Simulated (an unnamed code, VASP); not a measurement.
One calculation of AlNi, two programs

```
CELL_PARAMETERS angstrom
2.85729 0.00000 0.00000
0.00000 2.85729 0.00000
0.00000 0.00000 2.85729
ATOMIC_POSITIONS crystal
Ni 0.00000 0.00000 0.00000
Al 0.50000 0.50000 0.50000
```

Alike in both runs: functional r2SCAN; dispersion rVV10; k mesh 14 × 14 × 14; occupations gaussian, width 0.1 eV; no spin polarisation.

The unnamed code relaxed the structure, and its values are those at the end. VASP's run is a single point on that final structure, the one shown.

|  | VASP | unnamed code |
| --- | --- | --- |
| version | VASP 6.6.1 | unnamed code |
| potentials or method | VASP PAW PBE potentials, release 64 (Ni, Al) | scalar-relativistic, plane waves, PAW |
| plane-wave cutoff (eV) | 660 | 500 |
| valence electrons in the cell | 13 | 21 |

```csv
,VASP,unnamed code,unnamed code less VASP
gap on the k mesh at the Fermi level (eV),none,none,-
pressure (GPa),-0.1,0.0,+0.12
```

VASP's potentials were made for PBE, not for r2SCAN. A gap of «none» marks a metal or a gap that the smearing closes. VASP's potentials hold 13 valence electrons a cell and the unnamed code's 21, so a difference there can come from the potentials and not from the codes.

Time and hardware:

- unnamed code: 7.5 s of wall time on 8 threads of an Intel Xeon at 2.7 GHz, started by `dft run input.yaml --threads 8 --pin off --max-ram 24576MiB --backend cpu --events-out ev --progress --plain --runs-dir out`.

Each time is that of a single run on a host shared with other jobs, which can slow it. The unnamed code's time covers its whole relaxation, of 4 steps. The unnamed code was a development build. These times show the scale of the cost.
